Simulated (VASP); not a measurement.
# Li17Nb16O48 (a cell with a defect) in VASP: single point with PBE

Aim: the single point of Li17Nb16O48 (a cell with a defect) with PBE.

Everything below comes from runs of VASP 6.6.1. Logs are shortened: lines on timing, memory, paths and dates and some standing lists are left out, and cuts for length are marked.

## 1. The cell of the first run

The cell holds a defect, 81 atoms: a = 11.101 Å, b = 11.101 Å, c = 11.101 Å, α = 55.75°, β = 55.75°, γ = 55.75°.

## 2. Single point, PBE

The input, INCAR:

```
PREC = Accurate
ENCUT = 520
EDIFF = 1E-7
ISMEAR = -1
SIGMA = 0.01
LREAL = Auto
LASPH = True
NELM = 60
ALGO = Normal
ISIF = 2
LWAVE = False
LCHARG = False
GGA = PE
NBANDS = 320
NELECT = 546.0
```

The input, KPOINTS:

```
Automatic mesh
0
Gamma
  1 1 1
```

The input, POSCAR:

```
Li17Nb16O48
1.0
    5.1899002700      2.9963903200      9.3444465000
   -5.1899002700      2.9963903200      9.3444465000
    0.0000000000     -5.9927806400      9.3444465000
Li Nb O
17 16 48
Direct
    0.3430219042      0.3423523345      0.3424074495
    0.1099141474      0.1095380322      0.1097930036
    0.3587879248      0.3588335904      0.8597464969
    0.1105634345      0.1101004199      0.6074619206
    0.3590562957      0.8594414408      0.3586775408
    0.1104763298      0.6073194030      0.1101747628
    0.3612366238      0.8591639183      0.8585262301
    0.1102593896      0.6097075225      0.6107228190
    0.8598417312      0.3586272830      0.3587492833
    0.6078678716      0.1099475137      0.1101340282
    0.8588827634      0.3607999746      0.8591221436
    0.6108856433      0.1100536688      0.6095615367
    0.8594335871      0.8586318376      0.3610356757
    0.6097791055      0.6106592765      0.1102938342
    0.8588539535      0.8585277430      0.8586427904
    0.6138142221      0.6134606508      0.6136808220
    0.4173423717      0.4177416086      0.4178041389
    0.5065627975      0.5061593215      0.5065032305
    0.2468565145      0.2464936945      0.2466076901
    0.4995409773      0.4992014717      1.0002343764
    0.2488299020      0.2496578563      0.7507242737
    0.4996811971      1.0001636466      0.4991850613
    0.2500096272      0.7505886104      0.2486478253
    0.5009921316      0.9979560165      0.9982016831
    0.2470346487      0.7516905889      0.7521035568
    1.0005075194      0.4991377696      0.4993430941
    0.7508589744      0.2486857409      0.2497068054
    0.9984324279      0.5007623638      0.9980460025
    0.7524555551      0.2466518087      0.7517017398
    0.9982292636      0.9981467958      0.5007912153
    0.7519846316      0.7520054413      0.2468050117
    1.0000147243      0.9996122118      0.9998011199
    0.7493777777      0.7490723768      0.7492420978
    0.1386674234      0.3207932738      0.4422291996
    0.3211680391      0.4420354869      0.1384066442
    0.4424447340      0.1382541103      0.3208864985
    0.1939385212      0.0685091360      0.3895553266
    0.3897361457      0.1936210092      0.0685726304
    0.0688305705      0.3894808553      0.1937581216
    0.1420981541      0.3225282108      0.9415702461
    0.3283909269      0.4442619396      0.6343773948
    0.4463942011      0.1375768990      0.8202950595
    0.1960906010      0.0706452232      0.8893812342
    0.3892835985      0.2075003366      0.5617922311
    0.0718023184      0.3904731818      0.6950297506
    0.1379246231      0.8203007413      0.4461059676
    0.3228569030      0.9414435488      0.1418409393
    0.4444166057      0.6342724697      0.3283251335
    0.2077962786      0.5616712867      0.3891113832
    0.3908230546      0.6950053930      0.0715779327
    0.0709340674      0.8892440115      0.1959404777
    0.1405905707      0.8211265765      0.9451203524
    0.3207345742      0.9477075083      0.6415864034
    0.4449086729      0.6402542378      0.8230520917
    0.1953694841      0.5722884803      0.8883678902
    0.3922608528      0.7004213023      0.5702101307
    0.0706057914      0.8911822531      0.6949901284
    0.6345214824      0.3281681967      0.4443825322
    0.8205877513      0.4459352727      0.1378771189
    0.9417343809      0.1417292201      0.3226188246
    0.6950573886      0.0716434824      0.3906548911
    0.8893964555      0.1958467122      0.0707833556
    0.5618660443      0.3891852695      0.2076021175
    0.6417281215      0.3203088430      0.9478465155
    0.8232215265      0.4446522096      0.6403320629
    0.9453299176      0.1403063560      0.8212411428
    0.6952306952      0.0703013457      0.8912648598
    0.8885905390      0.1950995637      0.5723163820
    0.5704838823      0.3919800669      0.7004482415
    0.6406123825      0.8228748444      0.4447307719
    0.8214608943      0.9450372574      0.1404264585
    0.9480057259      0.6414489681      0.3204672045
    0.7007101591      0.5701872271      0.3918928068
    0.8915348809      0.6948962276      0.0703317612
    0.5726713010      0.8883004874      0.1950843515
    0.6418401565      0.8192404825      0.9451503774
    0.8195952173      0.9450330805      0.6415669755
    0.9453881843      0.6414176034      0.8194005082
    0.6945038895      0.5705675966      0.8917930216
    0.8920277586      0.6942143236      0.5707291199
    0.5709690447      0.8915917760      0.6943062554
```

Potentials or basis: VASP PAW PBE potentials, release 64 (Li_sv, Nb_sv, O).

The run is started by

```
> cat potpaw_PBE.64/Li_sv/POTCAR potpaw_PBE.64/Nb_sv/POTCAR potpaw_PBE.64/O/POTCAR > POTCAR
> mpirun -np 1 vasp_gam > vasp.out
```

OUTCAR:

```text
PREC = Accurate
   ENCUT = 520
   EDIFF = 1E-7
   ISMEAR = -1
   LREAL = Auto
   LASPH = True
   NELM = 60
   ISIF = 2
   GGA = PE
   NELECT = 546.0

 ion  position               nearest neighbor table
   1  0.343  0.342  0.342-  36 1.98  35 1.98  34 1.98  17 2.10  63 2.21  44 2.21  49 2.21  19 2.69

   2  0.110  0.110  0.110-  60 2.10  47 2.10  40 2.11  51 2.27  43 2.28  62 2.28
   3  0.359  0.359  0.860-  38 2.06  69 2.09  55 2.09  40 2.23  41 2.28  42 2.28
   4  0.111  0.110  0.607-  34 2.07  53 2.08  66 2.10  57 2.26  68 2.27  37 2.28
   5  0.359  0.859  0.359-  37 2.06  56 2.08  75 2.09  47 2.23  48 2.28  46 2.28
   6  0.110  0.607  0.110-  35 2.07  72 2.08  52 2.10  74 2.26  55 2.27  39 2.27
   7  0.361  0.859  0.859-  81 2.07  43 2.08  50 2.09  53 2.24  54 2.25  52 2.27
   8  0.110  0.610  0.611-  78 2.06  46 2.07  41 2.11  80 2.26  45 2.27
   9  0.860  0.359  0.359-  39 2.06  73 2.08  68 2.09  60 2.24  58 2.28  59 2.28
  10  0.608  0.110  0.110-  36 2.07  64 2.08  71 2.10  67 2.26  75 2.27  38 2.28
  11  0.859  0.361  0.859-  79 2.08  62 2.08  45 2.09  64 2.24  65 2.25  66 2.27
  12  0.611  0.110  0.610-  77 2.07  42 2.07  58 2.11  61 2.26  81 2.27
  13  0.859  0.859  0.361-  80 2.07  51 2.08  61 2.09  72 2.24  70 2.25  71 2.27
  14  0.610  0.611  0.110-  76 2.06  59 2.07  48 2.11  50 2.27  79 2.27
  15  0.859  0.859  0.859-  74 2.09  57 2.09  67 2.09  76 2.24  77 2.24  78 2.24
  16  0.614  0.613  0.614-  65 2.06  54 2.06  70 2.06
  17  0.417  0.418  0.418-  49 2.04  44 2.04  63 2.04   1 2.10  41 2.15  48 2.16  58 2.16  18 2.49

  18  0.507  0.506  0.507-  58 1.92  41 1.92  48 1.92  69 2.09  56 2.09  73 2.09  17 2.49
  19  0.247  0.246  0.247-  37 1.87  39 1.87  38 1.87  35 2.19  36 2.19  34 2.19   1 2.69
  20  0.500  0.499  0.000-  54 1.87  64 1.87  35 1.89  79 2.16  50 2.17  63 2.22
  21  0.249  0.250  0.751-  45 1.87  43 1.87  44 1.91  40 2.14  42 2.17  41 2.20
  22  0.500  0.000  0.499-  70 1.87  53 1.87  36 1.89  81 2.17  61 2.17  44 2.22
  23  0.250  0.751  0.249-  50 1.87  51 1.87  49 1.91  47 2.14  46 2.17  48 2.20
  24  0.501  0.998  0.998-  42 1.87  76 1.87  47 1.89  38 2.16  67 2.17  75 2.18
  25  0.247  0.752  0.752-  55 1.87  57 1.87  56 1.90  52 2.14  54 2.18  53 2.19
  26  0.001  0.499  0.499-  65 1.87  72 1.87  34 1.89  80 2.17  45 2.17  49 2.22
  27  0.751  0.249  0.250-  62 1.87  61 1.87  63 1.91  60 2.14  59 2.17  58 2.20
  28  0.998  0.501  0.998-  78 1.87  59 1.88  40 1.89  39 2.16  74 2.17  55 2.18
  29  0.752  0.247  0.752-  68 1.87  67 1.87  69 1.90  66 2.14  65 2.18  64 2.19
  30  0.998  0.998  0.501-  77 1.87  46 1.87  60 1.89  37 2.16  57 2.17  68 2.18
  31  0.752  0.752  0.247-  75 1.87  74 1.88  73 1.90  71 2.14  70 2.18  72 2.19
  32  0.000  1.000  1.000-  52 1.88  71 1.88  66 1.88  51 2.17  43 2.17  62 2.17
  33  0.749  0.749  0.749-  81 1.88  79 1.88  80 1.88  76 2.17  77 2.17  78 2.17
  34  0.139  0.321  0.442-  26 1.89   1 1.98   4 2.07  19 2.19
  35  0.321  0.442  0.138-  20 1.89   1 1.98   6 2.07  19 2.19
  36  0.442  0.138  0.321-  22 1.89   1 1.98  10 2.07  19 2.19
[... 31 lines left out ...]
  68  0.889  0.195  0.572-  29 1.87   9 2.09  30 2.18   4 2.27
  69  0.570  0.392  0.700-  29 1.90   3 2.09  18 2.09
  70  0.641  0.823  0.445-  22 1.87  16 2.06  31 2.18  13 2.25
  71  0.821  0.945  0.140-  32 1.88  10 2.10  31 2.14  13 2.27
  72  0.948  0.641  0.320-  26 1.87   6 2.08  31 2.19  13 2.24
  73  0.701  0.570  0.392-  31 1.90   9 2.08  18 2.09
  74  0.892  0.695  0.070-  31 1.88  15 2.09  28 2.17   6 2.26
  75  0.573  0.888  0.195-  31 1.87   5 2.09  24 2.18  10 2.27
  76  0.642  0.819  0.945-  24 1.87  14 2.06  33 2.17  15 2.24
  77  0.820  0.945  0.642-  30 1.87  12 2.07  33 2.17  15 2.24
  78  0.945  0.641  0.819-  28 1.87   8 2.06  33 2.17  15 2.24
  79  0.695  0.571  0.892-  33 1.88  11 2.08  20 2.16  14 2.27
  80  0.892  0.694  0.571-  33 1.88  13 2.07  26 2.17   8 2.26
  81  0.571  0.892  0.694-  33 1.88   7 2.07  22 2.17  12 2.27

  LATTYP: Found a trigonal (rhomboedric) cell.
 ALAT       =    11.1009954578
 COS(alpha) =     0.5628563531

  Lattice vectors:

 A1 = (   5.1899002700,   2.9963903200,   9.3444465000)
 A2 = (  -5.1899002700,   2.9963903200,   9.3444465000)
 A3 = (   0.0000000000,  -5.9927806400,   9.3444465000)

Analysis of symmetry for initial positions (statically):
=====================================================================
 Subroutine PRICEL returns:
 Original cell was already a primitive cell.
[... 239 lines left out ...]
   number of dos      NEDOS =    301   number of ions     NIONS =     81
   total plane-waves  NPLWV = 592704
   dimension x,y,z NGX =    84 NGY =   84 NGZ =   84
   dimension x,y,z NGXF=   168 NGYF=  168 NGZF=  168
   ions per type =              17  16  48
   NGX,Y,Z   is equivalent  to a cutoff of  12.58, 12.58, 12.58 a.u.
   NGXF,Y,Z  is equivalent  to a cutoff of  25.16, 25.16, 25.16 a.u.
 SYSTEM =  unknown system
   PREC   = accura    normal or accurate (medium, high low for compatibility)
   ISTART =      0    job   : 0-new  1-cont  2-samecut
   ICHARG =      2    charge: 1-file 2-atom 10-const
   ISPIN  =      1    spin polarized calculation?
   LNONCOLLINEAR =      F non collinear calculations
   LSORBIT =      F    spin-orbit coupling
   LASPH  =      T    aspherical Exc in radial PAW
   ENCUT  =  520.0 eV  38.22 Ry    6.18 a.u.  20.64 20.64 20.64*2*pi/ulx,y,z
   NELM   =     60;   NELMIN=  2; NELMDL= -5     # of ELM steps
   EDIFF  = 0.1E-06   stopping-criterion for ELM
   LREAL  =      T    real-space projection
   EDIFFG = 0.1E-05   stopping-criterion for IOM
   NSW    =      0    number of steps for IOM
   IBRION =     -1    ionic relax: 0-MD 1-quasi-New 2-CG
   NFREE  =      0    steps in history (QN), initial steepest desc. (CG)
   ISIF   =      2    stress and relaxation
   ISYM   =      2    0-nonsym 1-usesym 2-fastsym
   POTIM  = 0.5000    time-step for ionic-motion
   TEBEG  =    0.0;   TEEND  =   0.0 temperature during run
   PSTRESS=    0.0 pullay stress
   NELECT =     546.0000    total number of electrons
   NUPDOWN=      -1.0000    fix difference up-down
   EMIN   =  10.00;   EMAX   =-10.00  energy-range for DOS
   EFERMI =   0.00;   METHOD = LEGACY
   ISMEAR =    -1;   SIGMA  =   0.01  broadening in eV -4-tet -1-fermi 0-gaus
   EFERMI_NEDOS =   21; number of points for ismear=-14 and -15
   IALGO  =     38    algorithm
   IMIX   =      4    mixing-type and parameters
     AMIX     =   0.40;   BMIX     =  1.00
     AMIX_MAG =   1.60;   BMIX_MAG =  1.00
  volume/ion in A,a.u.               =      10.76        72.64
  Fermi-wavevector in a.u.,A,eV,Ry     =   1.400613  2.646776 26.690795  1.961718
  Thomas-Fermi vector in A             =   2.523557
   LORBIT       =      0    0 simple, 1 ext, 2 COOP (PROOUT), +10 PAW based schemes
   GGA     = PE    functional components
   LHFCALC =     F    Hartree Fock is set to
   AEXX    =    0.0000 exact exchange contribution
   IVDW    =     0    specifies the selected vdW correction
   LEPSILON=     F    determine dielectric tensor
   LRPA    =     F    only Hartree local field effects (RPA)
 non-spin polarized calculation
  energy-cutoff  :      520.00
  volume of cell :      871.89
 maximum number of plane-waves:     11751
 NGX is ok and might be reduce to    84
   NGX = 41   NGY = 41   NGZ = 41

 number of electron     546.0000022 magnetization

 Free energy of the ion-electron system (eV)
  ---------------------------------------------------
  ext. energy  EPLUGINS =         0.00000000
  ---------------------------------------------------
  free energy    TOTEN  =      -649.04103787 eV

  energy without entropy =     -649.04103787  energy(sigma->0) =     -649.04103787

 E-fermi :   3.6498     XC(G=0): -10.6874

 val. band max:        3.3681912852   @ k =   0.0000   0.0000   0.0000
 cond. band min:       6.9874877860   @ k =   0.0000   0.0000   0.0000
 fundamental gap:      3.6192965007
 Fermi energy:         3.6497711865

 k-point     1 :       0.0000    0.0000    0.0000
  band No.  band energies     occupation
      1     -50.8948      2.00000
      2     -50.8856      2.00000
      3     -50.8540      2.00000
      4     -50.8522      2.00000
      5     -50.8507      2.00000
      6     -50.8469      2.00000
[... 277 lines left out ...]
    284       7.2118      0.00000
    285       7.4237      0.00000
 [bands above 285 left out]

------------------------ aborting loop because EDIFF is reached ----------------------------------------

  FORCE on cell =-STRESS in cart. coord.  units (eV):
  Direction    XX          YY          ZZ          XY          YZ          ZX
  --------------------------------------------------------------------------------------
  -------------------------------------------------------------------------------------
  Total      -11.3545959    -11.3846044     -3.6167980     -0.0030401     -0.0050913     -0.0189728
  in kB      -20.8650792    -20.9202224     -6.6461878     -0.0055865     -0.0093557     -0.0348641
  external PRESSURE =     -16.1438298 kB  Pullay stress =       0.0000000 kB

 VOLUME and BASIS-vectors are now :
 -----------------------------------------------------------------------------
  energy-cutoff  :      520.00
  volume of cell :      871.89
      direct lattice vectors                 reciprocal lattice vectors
     5.189900270  2.996390320  9.344446500     0.096340965  0.055622482  0.035671811
    -5.189900270  2.996390320  9.344446500    -0.096340965  0.055622482  0.035671811
     0.000000000 -5.992780640  9.344446500     0.000000000 -0.111244964  0.035671811

 POSITION                                       TOTAL-FORCE (eV/Angst)
 -----------------------------------------------------------------------------------
      0.00347      0.00168      9.60405        -0.002078     -0.001174      0.025116
      0.00195     -0.00040      3.07661        -0.000710      0.001311      0.001847
     -0.00024     -3.00200     14.73963         0.000167      0.001670     -0.002855
      0.00240     -2.97919      7.73838        -0.001504     -0.004203     -0.007185
     -2.59695      1.50162     14.73783         0.001083      0.000615     -0.000984
     -2.57857      1.49054      7.73693        -0.003555      0.001164     -0.006103
[... 73 lines left out ...]
      1.02663      1.33275     20.15570         0.008536     -0.009684     -0.011829
     -1.66400      0.22158     20.15473        -0.004253      0.012289     -0.011147
 -----------------------------------------------------------------------------------
    total drift:                                0.003598     -0.001314      0.017341

  FREE ENERGIE OF THE ION-ELECTRON SYSTEM (eV)
  ---------------------------------------------------
  free  energy   TOTEN  =      -649.0410378683 eV

  energy  without entropy=     -649.0410378683  energy(sigma->0) =     -649.04103787
```

It took 23 min on 1 thread of AMD EPYC 7R43 (Zen 3), shared host; peak memory 1.1 GiB.

What came out:

```yaml
Free_energy: -649.0410 eV
Largest_force: 0.044 eV/Å
```

Forces on the atoms (eV/Å):
```
Li  -0.002 -0.001  0.025
Li  -0.001  0.001  0.002
Li   0.000  0.002 -0.003
Li  -0.002 -0.004 -0.007
Li   0.001  0.001 -0.001
Li  -0.004  0.001 -0.006
Li   0.002 -0.003 -0.003
Li   0.002 -0.001 -0.007
Li   0.000 -0.001 -0.001
Li   0.001  0.000 -0.007
Li  -0.002  0.002 -0.001
Li   0.000 -0.001 -0.003
Li  -0.001 -0.001 -0.005
Li  -0.001  0.000 -0.006
Li   0.000  0.000  0.001
Li  -0.001  0.001 -0.008
Li   0.004  0.003 -0.001
Nb  -0.007  0.011  0.033
Nb  -0.001  0.001  0.028
Nb  -0.005  0.001  0.038
Nb   0.001 -0.001  0.042
Nb  -0.001 -0.011  0.025
Nb   0.002 -0.002  0.035
Nb  -0.005  0.006  0.043
Nb   0.006  0.004  0.036
Nb  -0.011  0.005  0.037
Nb  -0.004  0.000  0.035
Nb   0.012 -0.014  0.037
Nb  -0.009 -0.002  0.039
Nb   0.008  0.007  0.041
Nb   0.002 -0.001  0.042
Nb   0.000 -0.002  0.032
Nb   0.005  0.001  0.026
O    0.000  0.008 -0.014
O    0.007  0.000 -0.009
O   -0.004 -0.004 -0.010
O   -0.008 -0.006 -0.017
O    0.010 -0.005 -0.017
O   -0.001  0.011 -0.018
O   -0.006  0.010 -0.013
O    0.008 -0.009 -0.012
O   -0.013 -0.006 -0.015
O   -0.010 -0.005 -0.009
O    0.004 -0.006 -0.007
O    0.007  0.008 -0.005
O    0.002  0.012 -0.015
O    0.009 -0.003 -0.011
O   -0.004 -0.007 -0.005
O   -0.010 -0.002 -0.010
O    0.005 -0.010 -0.010
O   -0.001  0.013 -0.008
O    0.000  0.010 -0.011
O    0.011 -0.003 -0.011
O   -0.006 -0.005 -0.006
O   -0.008 -0.006 -0.012
O    0.010 -0.009 -0.013
O   -0.007  0.010 -0.013
O    0.004  0.009 -0.013
O    0.009 -0.002 -0.016
O   -0.009 -0.006 -0.013
O   -0.007  0.004 -0.002
O    0.010 -0.004 -0.006
O    0.009  0.006 -0.008
O    0.003  0.013 -0.009
O    0.010 -0.007 -0.006
O   -0.011 -0.006 -0.012
O   -0.004 -0.009 -0.015
O    0.012 -0.001 -0.015
O    0.002  0.009 -0.013
O   -0.004  0.010 -0.005
O    0.010 -0.004 -0.013
O   -0.003 -0.006 -0.009
O   -0.007 -0.014 -0.017
O    0.010  0.000 -0.012
O   -0.007  0.010 -0.015
O    0.003  0.008 -0.009
O    0.004 -0.010 -0.009
O   -0.012  0.002 -0.011
O   -0.009 -0.003 -0.011
O    0.009 -0.010 -0.012
O   -0.004  0.012 -0.011
```

Levels at points of the mesh, in eV from the Fermi level:
| k point | band 271 | band 272 | band 273 | band 274 | band 275 | band 276 |
| --- | --- | --- | --- | --- | --- | --- |
| (0.00, 0.00, 0.00) | -0.42 | -0.28 | -0.28 | 3.34 | 3.34 | 3.34 |

Caveat: the k points lie up to 0.73 Å⁻¹ apart; the cell carries a net charge on a neutralising background, which shifts energy and pressure; the cell is charged against a uniform background, so pressure and absolute levels hang on convention; the cutoff is under 1.25 times the usual one of these potentials, so pressure, stress and relaxed cells hold a basis-set (Pulay) error.
